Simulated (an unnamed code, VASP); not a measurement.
**One calculation of As, two programs**

Contents of POSCAR:

```
As
1.0
    1.7950784285      1.0363890139      5.0542643309
   -1.7950784285      1.0363890139      5.0542643309
    0.0000000000     -2.0727780278      5.0542643309
As
2
Direct
    0.7883402482      0.7883402482      0.7883402482
    0.2116597518      0.2116597518      0.2116597518
```

INCAR.step1

```
SYSTEM = As
  ALGO = Normal
  EDIFF = 1E-4
  ENCUT = 520
  GGA = PE
  ISMEAR = -1
  LASPH = .TRUE.
  LCHARG = .FALSE.
  LREAL = .FALSE.
  LWAVE = .TRUE.
  NBANDS = 12
  NELM = 60
  PREC = Accurate
  SIGMA = 0.1
```

Contents of INCAR.step2:

```
SYSTEM = As
  ALGO = Normal
  EDIFF = 1E-6
  ENCUT = 520
  ISIF = 2
  ISMEAR = -1
  ISTART = 1
  LASPH = .TRUE.
  LCHARG = .FALSE.
  LMIXTAU = .TRUE.
  LREAL = .FALSE.
  LWAVE = .FALSE.
  METAGGA = R2SCAN
  NBANDS = 12
  NELM = 60
  PREC = Accurate
  SIGMA = 0.1
```

The input KPOINTS:

```
k-points
0
G
  15 15 15
  0 0 0
```

Input for the unnamed code:

```yaml
crystal:
  lattice:
    - [1.7950784285, 1.0363890139, 5.0542643309]
    - [-1.7950784285, 1.0363890139, 5.0542643309]
    - [0.0, -2.0727780278, 5.0542643309]
  atoms:
    - { symbol: As, position: [0.7883402482, 0.7883402482, 0.7883402482] }
    - { symbol: As, position: [0.2116597518, 0.2116597518, 0.2116597518] }
hamiltonian:
  xc: r2scan
  pseudopotentials:
    kind: paw
    paw:
      As: "pseudopotentials/As.paw"
basis:
  ecutwfc: 500
  fft_grid_basis: typed
kpoints:
  mp_grid: { grid: [15, 15, 15], shift: [0, 0, 0] }
magnetization:
  spin_polarized: false
scf:
  occupations: { method: fermi_dirac, width: 0.1 }
  lower_state_search: "off"
output:
  stress: true
  write_density: true
  write_potential: true
  elf: true
  volumetric_format: npy
```

Alike in both runs: task single point; functional r2SCAN; k mesh 15 × 15 × 15; occupations fermi-dirac, width 0.1 eV; no spin polarisation.

|  | VASP | unnamed code |
| --- | --- | --- |
| version | VASP 6.6.1 | unnamed code |
| potentials or method | VASP PAW PBE potentials, release 64 (As) | plane waves (500 eV) with PAW, scalar-relativistic |
| plane-wave cutoff (eV) | 520 | 500 |
| valence electrons in the cell | 10 | 30 |

|  | VASP | unnamed code | unnamed code less VASP |
| --- | --- | --- | --- |
| pressure (GPa) | 0.1 | 0.0 | -0.12 |
| traceless stress, the component that is largest in VASP (GPa) | 0.13 | 0.04 | -0.090 |

VASP's potentials were made for PBE, not for r2SCAN. The functional is the same, so the differences come from potentials, cutoffs and numerics. VASP's potentials hold 10 valence electrons a cell and the unnamed code's 30, so a difference there can come from the potentials and not from the codes.

Cost of the runs:

|  | unnamed code | VASP |
| --- | --- | --- |
| wall time | 29 s | not given |
| run on | 2 threads | 1 core |
| processor | Arm Neoverse V1 | Intel Xeon 6975P-C (Granite Rapids) |
| launch command | `dft run input.yaml --threads 2 --pin off --max-ram 5120MiB --backend cpu --events-out ev --progress --plain --runs-dir out` | `mpirun -np 1 vasp_std > vasp.out` |

Each time is that of a single run on a host shared with other jobs, which can slow it. A run may also have computed things that aren't shown. The unnamed code was a development build. These times show the scale of the cost.
